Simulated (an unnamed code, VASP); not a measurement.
One calculation of ZrTi3N4, two programs

The input INCAR:

```
  ALGO = Normal
  EDIFF = 1E-6
  EDIFFG = -0.04
  ENCUT = 600
  GGA = PE
  IBRION = 2
  ISIF = 3
  ISMEAR = 0
  ISPIN = 2
  LASPH = T
  LCHARG = F
  LMAXMIX = 4
  LORBIT = 11
  LREAL = F
  LWAVE = F
  MAGMOM = 0 1 1 1 0 0 0 0
  NELM = 150
  NSW = 90
  PREC = Accurate
  SIGMA = 0.1
```

File KPOINTS:

```
k-points
0
Gamma
  4 4 4
```

File POSCAR:

```
ZrTi3N4
1.0
    4.6546560300      0.0000000000      0.0000000000
    0.0000000000      4.6546560300      0.0000000000
    0.0000000000      0.0000000000      4.6546560300
Zr Ti N
1 3 4
Direct
    0.0000000000      0.0000000000      0.0000000000
    0.5000000000      0.5000000000      0.0000000000
    0.0000000000      0.5000000000      0.5000000000
    0.5000000000      0.0000000000      0.5000000000
    0.0000000000      0.0000000000      0.5000000000
    0.5000000000      0.0000000000      0.0000000000
    0.0000000000      0.5000000000      0.0000000000
    0.5000000000      0.5000000000      0.5000000000
```

Input for the unnamed code:

```yaml
crystal:
  lattice:
    - [4.65465603, 0.0, 0.0]
    - [0.0, 4.65465603, 0.0]
    - [0.0, 0.0, 4.65465603]
  atoms:
    - { symbol: Zr, position: [0.0, 0.0, 0.0] }
    - { symbol: Ti, position: [0.5, 0.5, 0.0], spin: 1.0 }
    - { symbol: Ti, position: [0.0, 0.5, 0.5], spin: 1.0 }
    - { symbol: Ti, position: [0.5, 0.0, 0.5], spin: 1.0 }
    - { symbol: "N", position: [0.0, 0.0, 0.5] }
    - { symbol: "N", position: [0.5, 0.0, 0.0] }
    - { symbol: "N", position: [0.0, 0.5, 0.0] }
    - { symbol: "N", position: [0.5, 0.5, 0.5] }
basis:
  ecutwfc: 420
kpoints:
  mp_grid: { grid: [4, 4, 4] }
hamiltonian:
  xc: pbe
scf:
  occupations: { method: gaussian, width: 0.1 }
  lower_state_search: "off"
output:
  forces: true
  stress: true
  eigenvalues: true
  populations: true
magnetization:
  spin_polarized: true
relax:
  adjacent_minimum: "off"
  f_tol: 0.04
  max_steps: 70
  cell: { stress_tol: 0.4 }
```

Alike in both runs: task relaxation of cell and atoms; functional PBE; k mesh 4 × 4 × 4; occupations gaussian, width 0.1 eV; collinear spin.

```csv
,VASP,unnamed code
version,VASP 6.6.1,unnamed code
potentials or method,"VASP PAW PBE potentials, release 64 (Zr_sv, Ti_sv, N), cutoff 600 eV","scalar-relativistic, plane waves, PAW"
valence electrons in the cell,68,68
```

```csv
,VASP,unnamed code,unnamed code less VASP
"gap on the k mesh at the Fermi level, each at its own relaxed structure (eV)",none,none,-
net moment per atom (μB),0.00,0.00,0.000
relaxed volume (Å³/atom),10.32,10.33,+0.007
relaxed cell length with the largest relative difference (Å),4.355,4.356,+0.0010
```

A gap of «none» marks a metal or a gap that the smearing closes. The unnamed code's warnings: seeded moment not kept.

Noted on VASP's run: the volume moved by over 15 %.

How long it took:

|  | unnamed code | VASP |
| --- | --- | --- |
| wall time | 20 s | not given |
| run on | 1 thread | 1 core |
| processor | AMD EPYC 9R45 (Zen 5) | Intel Xeon Platinum 8559C (Emerald Rapids) |
| launch command | `dft run input.yaml --threads 1 --pin off --max-ram 2560MiB --backend cpu --events-out ev --progress --plain --runs-dir out` | `mpirun -np 1 vasp_std > vasp.out` |

Each run was timed once on a host shared with other jobs, which can slow it. The unnamed code's time covers its whole relaxation, of 7 steps. The unnamed code was a development build. These times show the scale of the cost.
